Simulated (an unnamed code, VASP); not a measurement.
## BPd4: VASP beside the unnamed code

```
B Pd
1.0
     5.03537    0.00000    0.00000
    -2.51769    4.36076    0.00000
     0.00000    0.00000    3.93983
B Pd
1 4
Direct
  0.00000 0.00000 0.00000
  0.00000 0.00000 0.50000
  0.50000 0.00000 0.00000
  0.00000 0.50000 0.00000
  0.50000 0.50000 0.00000
```

Alike in both runs: functional PBE; k mesh 6 × 6 × 6; occupations gaussian, width 0.1 eV; no spin polarisation.

The unnamed code relaxed the structure, and its values are those at the end. VASP's run is a single point on that final structure, the one shown.

```csv
,VASP,unnamed code
version,VASP 6.6.1,unnamed code
potentials or method,"VASP PAW PBE potentials, release 64 (B, Pd)","scalar-relativistic, plane waves, PAW"
plane-wave cutoff (eV),520,420
valence electrons in the cell,43,75
```

```tsv
	VASP	unnamed code	unnamed code less VASP
gap on the k mesh at the Fermi level (eV)	none	none	-
pressure (GPa)	-0.1	0.0	+0.14
```

A gap of «none» marks a metal or a gap that the smearing closes. VASP's potentials hold 43 valence electrons a cell and the unnamed code's 75, so a difference there can come from the potentials and not from the codes.

Cost of the runs:

- unnamed code: 41 s of wall time on 1 thread of an Arm Neoverse V2, started by `dft run input.yaml --threads 1 --pin off --max-ram 2560MiB --backend cpu --events-out ev --progress --plain --runs-dir out`.

Each run was timed once on a host shared with other jobs, which can slow it. The unnamed code's time covers its whole relaxation, of 9 steps. The unnamed code was a development build. These times show the scale of the cost.
